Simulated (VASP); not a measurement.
Write the native input for VASP 6.6.1 that does the following.

```yaml
Task: single point
Functional: PBE
Potentials_or_basis: VASP PAW PBE potentials, release 64 (Al, B, Sb, P)
Cutoff: 500 eV
k_mesh: 3 × 3 × 4
Occupations: gaussian, width 0.2 eV
Spin: no spin polarisation
Dipole_correction: no
Further_INCAR_settings: ALGO = Normal; EDIFF = 1e-06; NBANDS = 24
```

The structure of AlBSb3P2 lies in POSCAR:

```
AlBSb3P2
1.0
    8.3144293383      0.0000000000      0.0000000000
   -4.1572146692      7.2005070249      0.0000000000
    0.0000000000      0.0000000000      4.3302866423
Al B Sb P
1 1 3 2
Direct
    0.3333333333      0.6666666667      0.0000000000
    0.0000000000      0.0000000000      0.0000000000
    0.8506793761      0.1493206239      0.0000000000
    0.8506793761      0.7013587523      0.0000000000
    0.2986412477      0.1493206239      0.0000000000
    0.6666666667      0.3333333333      0.5000000000
    0.6666666667      0.3333333333      0.0000000000
```

The cell was generated, and may not be a known phase.

One way to write it, as run:

INCAR

```
SYSTEM = AlBSb3P2
PREC     = Accurate       ! precision mode
ENCUT    = 500            ! plane-wave cutoff, eV
EDIFF    = 1E-6           ! SCF threshold, eV
ISMEAR   = 0              ! smearing method
SIGMA    = 0.2            ! smearing width, eV
LREAL    = .False.        ! projectors in reciprocal space
LASPH    = .True.         ! aspherical terms in the spheres
NELM     = 120            ! most SCF steps
ALGO     = Normal         ! electronic algorithm
ISIF     = 2              ! what is computed and relaxed
LWAVE    = .False.        ! write WAVECAR
LCHARG   = .False.        ! write CHGCAR
GGA      = PE             ! functional
NBANDS   = 24             ! bands
GGA_COMPAT= .False.
```

KPOINTS

```
regular mesh
0
Gamma
  3 3 4
  0 0 0
```

Potentials or basis: VASP PAW PBE potentials, release 64 (Al, B, Sb, P).

The run is started by

```console
$ cat potpaw_PBE.64/Al/POTCAR potpaw_PBE.64/B/POTCAR potpaw_PBE.64/Sb/POTCAR potpaw_PBE.64/P/POTCAR > POTCAR
$ mpirun -np 1 vasp_std > vasp.out
```

Results of the run:

```yaml
Pressure: 0.1 GPa
Largest_force: 0.080 eV/Å
Band_gap_on_the_k_mesh: zero (an odd number of electrons rules out a gap without spin polarisation)
```

Caveat: the k points lie up to 0.36 Å⁻¹ apart, too coarse for converged energies and pressures of a metal; spin-orbit coupling is left out, which moves the levels of the heavy elements; an odd number of electrons without spin polarisation forces a metal; a magnetic or distorted state may lie lower.

Wall time 63 s on 1 thread of Intel Xeon 8481C, on a shared host, peak memory 0.38 GiB.
